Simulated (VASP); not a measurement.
Here is a VASP 6.6.1 calculation.

INCAR

```
SYSTEM = ZnO
ALGO     = Normal         ! electronic algorithm
DIPOL    = 0.5 0.5 0.500
EDIFF    = 1E-6           ! SCF threshold, eV
ENCUT    = 520            ! plane-wave cutoff, eV
GGA      = PE             ! functional
GGA_COMPAT= .FALSE.      
IDIPOL   = 3            
ISIF     = 2              ! what is computed and relaxed
ISMEAR   = 0              ! smearing method
LASPH    = .TRUE.         ! aspherical terms in the spheres
LCHARG   = .FALSE.        ! write CHGCAR
LDIPOL   = .TRUE.       
LREAL    = .FALSE.        ! projectors in reciprocal space
LWAVE    = .FALSE.        ! write WAVECAR
NBANDS   = 16             ! bands
NELM     = 120            ! most SCF steps
NELMDL   = -8           
PREC     = Accurate       ! precision mode
SIGMA    = 0.02           ! smearing width, eV
```

The input KPOINTS:

```
k-points
0
G
  9 9 1
  0 0 0
```

POSCAR

```
ZnO
1.0
    3.2410000000      0.0000000000      0.0000000000
   -1.6205000000      2.8067883337      0.0000000000
    0.0000000000      0.0000000000     28.0000000000
Zn O
1 1
Direct
    0.3333333333      0.6666666667      0.5153035714
    0.6666666667      0.3333333333      0.4846964286
```

Potentials or basis: VASP PAW PBE potentials, release 64 (Zn, O).

Run with:

```sh
$ cat potpaw_PBE.64/Zn/POTCAR potpaw_PBE.64/O/POTCAR > POTCAR
$ mpirun -np 1 vasp_std > vasp.out
```

What does it give for the largest force?

3.285 eV/Å.

Predict the band gap on the k mesh.

0.70 eV.

Forces on the atoms (eV/Å):
```
Zn   0.000  0.000 -3.285
O    0.000  0.000  3.285
```

Caveat: semilocal functionals underestimate gaps, and a narrow one can read as zero.

The PBE single point behind this (2 atoms in its input) took 72 s of wall time on one MPI rank of Intel Xeon 8481C. The host was shared, so the time is rough.
